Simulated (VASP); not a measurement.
# CaS: single point with PBE

CaS:

```
Ca S
1.0
     0.00000    2.68938    2.68938
     2.68938    0.00000    2.68938
     2.68938    2.68938    0.00000
Ca S
1 1
Direct
  0.00000 0.00000 0.00000
  0.50000 0.50000 0.50000
```

* Program: VASP 6.6.1
* Task: single point
* Functional: PBE
* Potentials or basis: VASP PAW PBE potentials, release 64 (Ca_sv, S)
* Cutoff: 500 eV
* k mesh: 3 × 3 × 3
* Occupations: gaussian, width 0.01 eV
* Spin: no spin polarisation

| Property | Result |
| --- | --- |
| Pressure | 16.2 GPa |
| Band gap on the k mesh | 2.22 eV, indirect (least direct gap 3.04 eV) |

Levels at points of the mesh, in eV from the valence-band top:
```
           k point  band 5  band 6  band 7  band 8  band 9  band 10  band 11  band 12
(0.00, 0.00, 0.00)  -11.96    0.00    0.00    0.00    3.99     3.99     3.99     4.74
```

Wall time 5.4 s on 1 thread of Intel(R) Xeon(R) Platinum 8375C CPU @ 2.90GHz (Ice Lake), on a shared host, peak memory 0.15 GiB.

Caveat: the k points lie up to 0.67 Å⁻¹ apart. A hybrid or GW would open this gap; PBE tends to underestimate it.
